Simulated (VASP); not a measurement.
# B2As3 (P-3m1) in VASP: single point with r2SCAN

Aim: the single point of B2As3 with r2SCAN.

Everything below comes from runs of VASP 6.6.1. Logs are shortened: lines on timing, memory, paths and dates and some standing lists are left out, and cuts for length are marked.

**1. The cell of the first run**

Symmetry: P-3m1, No. 164, trigonal system. Conventional cell: a = 3.796 Å, b = 3.796 Å, c = 5.905 Å, α = 90.00°, β = 90.00°, γ = 120.00°. B (site symmetry 3m) has 7 As at 2.29 to 2.63 Å within 3.0 Å. As (site symmetry -3m) has 6 B at 2.63 Å and 6 As at 3.03 Å within 3.5 Å. As (site symmetry 3m) has 4 B at 2.29 to 2.36 Å and 6 As at 2.78 to 3.03 Å within 3.1 Å.

**2. Single point, r2SCAN**

The input, POSCAR:

```
B2As3
1.0
    3.7955620913      0.0000000000      0.0000000000
   -1.8977810457      3.2870531927      0.0000000000
    0.0000000000      0.0000000000      5.9052780761
B As
2 3
Direct
    0.3333333333      0.6666666667      0.2450000000
    0.6666666667      0.3333333333      0.7550000000
    0.0000000000      0.0000000000      0.0000000000
    0.3333333333      0.6666666667      0.6450000000
    0.6666666667      0.3333333333      0.3550000000
```

The input, INCAR.step1:

```
SYSTEM = B2As3
PREC = Accurate
ENCUT = 550
ISMEAR = 0
SIGMA = 0.1
LREAL = .False.
LASPH = .True.
NELM = 120
NBANDS = 18
GGA = PE
ALGO = Normal
EDIFF = 1E-5
LWAVE = .True.
LCHARG = .False.
GGA_COMPAT = .False.
```

The input, INCAR.step2:

```
SYSTEM = B2As3
PREC = Accurate
ENCUT = 550
EDIFF = 1E-6
ISMEAR = 0
SIGMA = 0.1
LREAL = .False.
LASPH = .True.
NELM = 120
ALGO = Normal
ISIF = 2
LWAVE = .False.
LCHARG = .False.
METAGGA = R2SCAN
LMIXTAU = .True.
NBANDS = 18
ISTART = 1
GGA_COMPAT = .False.
```

The input, KPOINTS:

```
regular mesh
0
Gamma
  6 6 4
  0 0 0
```

Potentials or basis: VASP PAW PBE potentials, release 64 (B, As).

Started as:

```sh
$ cat potpaw_PBE.64/B/POTCAR potpaw_PBE.64/As/POTCAR > POTCAR
$ cp INCAR.step1 INCAR
$ mpirun -np 1 vasp_std > vasp.out
$ cp INCAR.step2 INCAR
$ mpirun -np 1 vasp_std > vasp.out
```

OUTCAR:

```text
SYSTEM = B2As3
   PREC = Accurate
   ENCUT = 550
   EDIFF = 1E-6
   ISMEAR = 0
   LREAL = .False.
   LASPH = .True.
   NELM = 120
   ISIF = 2
   METAGGA = R2SCAN
   ISTART = 1

 ion  position               nearest neighbor table
   1  0.333  0.667  0.245-   5 2.29   5 2.29   5 2.29   4 2.36
   2  0.667  0.333  0.755-   4 2.29   4 2.29   4 2.29   5 2.36
   3  0.000  0.000  0.000-
   4  0.333  0.667  0.645-   2 2.29   2 2.29   2 2.29   1 2.36   5 2.78   5 2.78   5 2.78
   5  0.667  0.333  0.355-   1 2.29   1 2.29   1 2.29   2 2.36   4 2.78   4 2.78   4 2.78

  LATTYP: Found a hexagonal cell.
 ALAT       =     3.7955620913
 C/A-ratio  =     1.5558375635

  Lattice vectors:

 A1 = (   3.7955620913,   0.0000000000,   0.0000000000)
 A2 = (  -1.8977810457,   3.2870531927,   0.0000000000)
 A3 = (   0.0000000000,   0.0000000000,   5.9052780761)

Analysis of symmetry for initial positions (statically):
=====================================================================
 Subroutine PRICEL returns:
 Original cell was already a primitive cell.

 Routine SETGRP: Setting up the symmetry group for a
 hexagonal supercell.

 Subroutine GETGRP returns: Found 12 space group operations
 (whereof 12 operations were pure point group operations)
 out of a pool of 24 trial point group operations.

The static configuration has the point symmetry D_3d.

Analysis of symmetry for dynamics (positions and initial velocities):
=====================================================================
 Subroutine PRICEL returns:
 Original cell was already a primitive cell.

 Routine SETGRP: Setting up the symmetry group for a
 hexagonal supercell.

 Subroutine GETGRP returns: Found 12 space group operations
 (whereof 12 operations were pure point group operations)
 out of a pool of 24 trial point group operations.

The dynamic configuration has the point symmetry D_3d.

 Subroutine INISYM returns: Found 12 space group operations
 (whereof 12 operations are pure point group operations),
 and found     1 'primitive' translations

----------------------------------------------------------------------------------------

                                     Primitive cell

  volume of cell :      73.6755

  direct lattice vectors                    reciprocal lattice vectors
     3.795562091  0.000000000  0.000000000     0.263465588  0.152111928  0.000000000
    -1.897781046  3.287053193  0.000000000     0.000000000  0.304223857  0.000000000
     0.000000000  0.000000000  5.905278076     0.000000000  0.000000000  0.169340036

  length of vectors
     3.795562091  3.795562091  5.905278076     0.304223857  0.304223857  0.169340036

  position of ions in fractional coordinates (direct lattice)
     0.333333333  0.666666667  0.245000000
     0.666666667  0.333333333  0.755000000
     0.000000000  0.000000000  0.000000000
     0.333333333  0.666666667  0.645000000
     0.666666667  0.333333333  0.355000000

  ion indices of the primitive-cell ions
   primitive index   ion index
                 1           1
                 2           2
                 3           3
                 4           4
                 5           5

----------------------------------------------------------------------------------------

 KPOINTS: regular mesh

Automatic generation of k-mesh.
 Grid dimensions read from file:
 generate k-points for:    6    6    4

 Generating k-lattice:

  Cartesian coordinates                     Fractional coordinates (reciprocal lattice)
     0.043910931  0.025351988  0.000000000     0.166666667 -0.000000000  0.000000000
     0.000000000  0.050703976  0.000000000     0.000000000  0.166666667  0.000000000
     0.000000000  0.000000000  0.042335009     0.000000000  0.000000000  0.250000000

  Length of vectors
     0.050703976  0.050703976  0.042335009

  Shift w.r.t. Gamma in fractional coordinates (k-lattice)
     0.000000000  0.000000000  0.000000000

 Subroutine IBZKPT returns following result:
 ===========================================

 Found     24 irreducible k-points:

 Following reciprocal coordinates:
            Coordinates               Weight
  0.000000  0.000000  0.000000      1.000000
  0.166667  0.000000  0.000000      6.000000
  0.333333  0.000000  0.000000      6.000000
  0.500000  0.000000  0.000000      3.000000
  0.166667  0.166667  0.000000      6.000000
  0.333333  0.166667  0.000000     12.000000
[... 16 lines left out ...]
  0.333333  0.166667  0.500000     12.000000
  0.333333  0.333333  0.500000      2.000000
   k-points           NKPTS =     24   k-points in BZ     NKDIM =     24   number of bands    NBANDS=     18
   number of dos      NEDOS =    301   number of ions     NIONS =      5
   total plane-waves  NPLWV =  43200
   dimension x,y,z NGX =    30 NGY =   30 NGZ =   48
   dimension x,y,z NGXF=    60 NGYF=   60 NGZF=   96
   ions per type =               2   3
   NGX,Y,Z   is equivalent  to a cutoff of  13.14, 13.14, 13.51 a.u.
   NGXF,Y,Z  is equivalent  to a cutoff of  26.28, 26.28, 27.03 a.u.
 SYSTEM =  B2As3
   PREC   = accura    normal or accurate (medium, high low for compatibility)
   ISTART =      1    job   : 0-new  1-cont  2-samecut
   ICHARG =      0    charge: 1-file 2-atom 10-const
   ISPIN  =      1    spin polarized calculation?
   LNONCOLLINEAR =      F non collinear calculations
   LSORBIT =      F    spin-orbit coupling
   LASPH  =      T    aspherical Exc in radial PAW
   ENCUT  =  550.0 eV  40.42 Ry    6.36 a.u.   7.26  7.26 11.29*2*pi/ulx,y,z
   NELM   =    120;   NELMIN=  2; NELMDL=  0     # of ELM steps
   EDIFF  = 0.1E-05   stopping-criterion for ELM
   LREAL  =      F    real-space projection
   EDIFFG = 0.1E-04   stopping-criterion for IOM
   NSW    =      0    number of steps for IOM
   IBRION =     -1    ionic relax: 0-MD 1-quasi-New 2-CG
   NFREE  =      0    steps in history (QN), initial steepest desc. (CG)
   ISIF   =      2    stress and relaxation
   ISYM   =      2    0-nonsym 1-usesym 2-fastsym
   POTIM  = 0.5000    time-step for ionic-motion
   TEBEG  =    0.0;   TEEND  =   0.0 temperature during run
   PSTRESS=    0.0 pullay stress
   NELECT =      21.0000    total number of electrons
   NUPDOWN=      -1.0000    fix difference up-down
   EMIN   =  10.00;   EMAX   =-10.00  energy-range for DOS
   EFERMI =   0.00;   METHOD = LEGACY
   ISMEAR =     0;   SIGMA  =   0.10  broadening in eV -4-tet -1-fermi 0-gaus
   EFERMI_NEDOS =   21; number of points for ismear=-14 and -15
   IALGO  =     38    algorithm
   IMIX   =      4    mixing-type and parameters
     AMIX     =   0.40;   BMIX     =  1.00
     AMIX_MAG =   1.60;   BMIX_MAG =  1.00
  volume/ion in A,a.u.               =      14.74        99.44
  Fermi-wavevector in a.u.,A,eV,Ry     =   1.077391  2.035975 15.793267  1.160772
  Thomas-Fermi vector in A             =   2.213302
   LORBIT       =      0    0 simple, 1 ext, 2 COOP (PROOUT), +10 PAW based schemes
   METAGGA = R2SCAN    functional components
   LHFCALC =     F    Hartree Fock is set to
   AEXX    =    0.0000 exact exchange contribution
   IVDW    =     0    specifies the selected vdW correction
   LEPSILON=     F    determine dielectric tensor
   LRPA    =     F    only Hartree local field effects (RPA)
 non-spin polarized calculation
 Gauss-broadening in eV      SIGMA  =   0.10
  energy-cutoff  :      550.00
  volume of cell :       73.68
 maximum number of plane-waves:      2189
 NGX is ok and might be reduce to    30

 number of electron      20.9999998 magnetization

 Free energy of the ion-electron system (eV)
  ---------------------------------------------------
  ext. energy  EPLUGINS =         0.00000000
  ---------------------------------------------------
  free energy    TOTEN  =       -53.19493840 eV

  energy without entropy =      -53.18105533  energy(sigma->0) =      -53.18799686

 E-fermi :   6.8144     XC(G=0): -11.4030

 val. band max:        6.7851116455   @ k =   0.3333   0.1667   0.2500
 cond. band min:       6.8396580474   @ k =   0.0000   0.1667   0.2500
 fundamental gap:      0.0545464019
 Fermi energy:         6.8144311156

 k-point     1 :       0.0000    0.0000    0.0000
  band No.  band energies     occupation
      1     -10.0488      2.00000
      2      -5.8841      2.00000
      3      -5.5901      2.00000
      4       2.2738      2.00000
      5       2.6799      2.00000
      6       2.6799      2.00000
[... 10 lines left out ...]
     17      10.3141      0.00000
     18      10.3141      0.00000

 k-point     2 :       0.1667    0.0000    0.0000
  band No.  band energies     occupation
      1      -9.6992      2.00000
      2      -5.5974      2.00000
      3      -5.3464      2.00000
      4      -0.5363      2.00000
      5       1.8425      2.00000
      6       2.4709      2.00000
[... 10 lines left out ...]
     17      10.6482      0.00000
     18      11.4031      0.00000

 k-point     3 :       0.3333    0.0000    0.0000
  band No.  band energies     occupation
      1      -8.6832      2.00000
      2      -5.3648      2.00000
      3      -4.6616      2.00000
      4      -2.6013      2.00000
      5       0.2687      2.00000
      6       0.7487      2.00000
[... 10 lines left out ...]
     17      11.8926      0.00000
     18      12.9673      0.00000

 k-point     4 :       0.5000    0.0000    0.0000
  band No.  band energies     occupation
      1      -7.4961      2.00000
      2      -6.4378      2.00000
      3      -4.0228      2.00000
      4      -2.2194      2.00000
      5      -1.5086      2.00000
      6      -0.2793      2.00000
[... 375 lines left out ...]
      4      -1.3243      2.00000
      5       0.2734      2.00000
      6       0.5675      2.00000
[... 10 lines left out ...]
     17      11.8796      0.00000
     18      12.1830      0.00000

 k-point    23 :       0.3333    0.1667    0.5000
  band No.  band energies     occupation
      1      -7.4200      2.00000
      2      -6.0580      2.00000
      3      -4.8804      2.00000
      4      -2.9365      2.00000
      5      -0.9600      2.00000
      6      -0.3083      2.00000
[... 10 lines left out ...]
     17      12.6952      0.00000
     18      13.4069      0.00000

 k-point    24 :       0.3333    0.3333    0.5000
  band No.  band energies     occupation
      1      -6.3123      2.00000
      2      -6.3123      2.00000
      3      -5.0053      2.00000
      4      -2.7121      2.00000
      5      -2.7121      2.00000
      6      -1.2604      2.00000
[... 10 lines left out ...]
     17      11.5493      0.00000
     18      14.0457      0.00000

------------------------ aborting loop because EDIFF is reached ----------------------------------------

  FORCE on cell =-STRESS in cart. coord.  units (eV):
  Direction    XX          YY          ZZ          XY          YZ          ZX
  --------------------------------------------------------------------------------------
  -------------------------------------------------------------------------------------
  Total       -1.0624001     -1.0624001      1.4945971      0.0000000      0.0000000     -0.0000000
  in kB      -23.1033793    -23.1033793     32.5021081      0.0000000      0.0000000     -0.0000000
  external PRESSURE =      -4.5682168 kB  Pullay stress =       0.0000000 kB

 VOLUME and BASIS-vectors are now :
 -----------------------------------------------------------------------------
  energy-cutoff  :      550.00
  volume of cell :       73.68
      direct lattice vectors                 reciprocal lattice vectors
     3.795562091  0.000000000  0.000000000     0.263465588  0.152111928  0.000000000
    -1.897781046  3.287053193  0.000000000     0.000000000  0.304223857  0.000000000
     0.000000000  0.000000000  5.905278076     0.000000000  0.000000000  0.169340036

 POSITION                                       TOTAL-FORCE (eV/Angst)
 -----------------------------------------------------------------------------------
     -0.00000      2.19137      1.44679        -0.000000      0.000000      0.148700
      1.89778      1.09568      4.45848        -0.000000     -0.000000     -0.148700
      0.00000      0.00000      0.00000        -0.000000      0.000000      0.000000
     -0.00000      2.19137      3.80890        -0.000000      0.000000      0.659823
      1.89778      1.09568      2.09637         0.000000     -0.000000     -0.659823
 -----------------------------------------------------------------------------------
    total drift:                                0.000000      0.000000     -0.000000

  FREE ENERGIE OF THE ION-ELECTRON SYSTEM (eV)
  ---------------------------------------------------
  free  energy   TOTEN  =       -53.1949384011 eV

  energy  without entropy=      -53.1810553253  energy(sigma->0) =      -53.18799686
```

Wall time 3 min (1 thread of Intel Xeon (Emerald Rapids), shared host); peak memory 0.21 GiB.

Results:

| Item | Value |
| --- | --- |
| Free energy | -53.1949 eV |
| Pressure | -0.5 GPa |
| Largest force | 0.660 eV/Å |
| Band gap on the k mesh | zero (an odd number of electrons rules out a gap without spin polarisation) |

Forces in eV/Å, atoms in the order of the input:
```
B    0.000  0.000  0.149
B    0.000  0.000 -0.149
As   0.000  0.000  0.000
As   0.000  0.000  0.660
As   0.000  0.000 -0.660
```

Stress tensor (GPa, compression positive):
```
-2.31  0.00  0.00
 0.00 -2.31  0.00
 0.00  0.00  3.25
```

Caveat: the stress differs along the axes, from -2 to 3 GPa; the PAW data sets were made with another functional, which shifts forces and pressure a little; an odd number of electrons without spin polarisation forces a metal; a magnetic or distorted state may lie lower.

The gap in the log of VASP goes by the Fermi energy; the results here count the filled bands.